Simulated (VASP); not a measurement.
## B16CN16O: single point with PBE

B16CN16O, a slab with vacuum:

```xyz
34
Lattice="10.0400 0.0000 0.0000 -5.0200 8.6949 0.0000 0.0000 0.0000 11.0000" Properties=species:S:1:pos:R:3 pbc="T T T"
B    -0.0016    0.0031    0.8868
B    -1.2569    2.1771    0.8887
B    -2.5119    4.3508    0.8875
B    -3.7665    6.5241    0.8857
B     2.5084    0.0030    0.8869
B     1.2532    2.1769    0.8879
B    -0.0020    4.3507    0.8885
B    -1.2569    6.5243    0.8878
B     5.0182    0.0032    0.8886
B     3.7634    2.1769    0.8876
B     2.5083    4.3506    0.8870
B     1.2530    6.5243    0.8889
B     7.5281    0.0034    0.8890
B     6.2732    2.1770    0.8884
B     5.0184    4.3507    0.8862
B     3.7637    6.5241    0.8866
N     1.2533    0.7278    0.8874
N    -0.0018    2.9015    0.8885
N    -1.2568    5.0752    0.8877
N    -2.5117    7.2490    0.8856
N     3.7633    0.7278    0.8878
N     2.5082    2.9015    0.8875
N     1.2532    5.0752    0.8888
N    -0.0018    7.2489    0.8888
N     6.2732    0.7277    0.8891
N     5.0182    2.9015    0.8875
N     3.7632    5.0751    0.8849
N     2.5083    7.2489    0.8900
N     8.7832    0.7277    0.8889
N     7.5282    2.9015    0.8884
N     6.2732    5.0752    0.8848
N     5.0183    7.2490    0.8848
C     4.4605    6.6136    4.5694
O     3.6033    7.0560    5.1679
```

```yaml
Program: VASP 6.6.1
Task: single point
Functional: PBE
Potentials_or_basis: VASP PAW PBE potentials, release 64 (B, N, C, O)
Cutoff: 520 eV
k_mesh: 1 × 1 × 1
Occupations: gaussian, width 0.05 eV
Spin: no spin polarisation
```

```
Largest force          : 0.942 eV/Å
Band gap on the k mesh : 4.60 eV
```

Forces on the atoms (eV/Å):
```
B    0.003 -0.008 -0.003
B   -0.001 -0.002  0.001
B   -0.008  0.002 -0.001
B   -0.007 -0.005  0.013
B   -0.002 -0.004  0.002
B    0.001 -0.004  0.000
B    0.002  0.000  0.000
B    0.000  0.002 -0.003
B    0.003 -0.002  0.001
B    0.003 -0.001  0.000
B   -0.002  0.000 -0.002
B    0.004  0.001  0.004
B   -0.001 -0.005  0.002
B    0.001 -0.002  0.001
B    0.011  0.004  0.006
B    0.002  0.006 -0.013
N    0.000  0.004 -0.001
N    0.000  0.001  0.000
N    0.002  0.000  0.001
N    0.003  0.001  0.001
N   -0.001  0.002 -0.001
N   -0.001  0.002  0.000
N   -0.001 -0.002 -0.002
N   -0.002  0.000 -0.001
N   -0.001  0.002 -0.002
N   -0.002  0.000 -0.001
N   -0.004  0.000  0.007
N    0.001 -0.001  0.002
N    0.000  0.003  0.001
N    0.001 -0.001 -0.001
N    0.003 -0.001 -0.008
N   -0.005  0.005 -0.009
C    0.710 -0.367 -0.489
O   -0.711  0.371  0.494
```

Levels at points of the mesh, in eV from the valence-band top:
```
           k point  band 67  band 68  band 69  band 70  band 71  band 72
(0.00, 0.00, 0.00)     0.00     0.00     0.00     4.60     4.61     5.50
```

It took 8.5 min on 1 thread of Intel Xeon 8481C, with other jobs on the host, peak memory 0.98 GiB.

Caveat: the k points lie up to 0.72 Å⁻¹ apart; there is no dipole correction, which matters where the two faces differ.
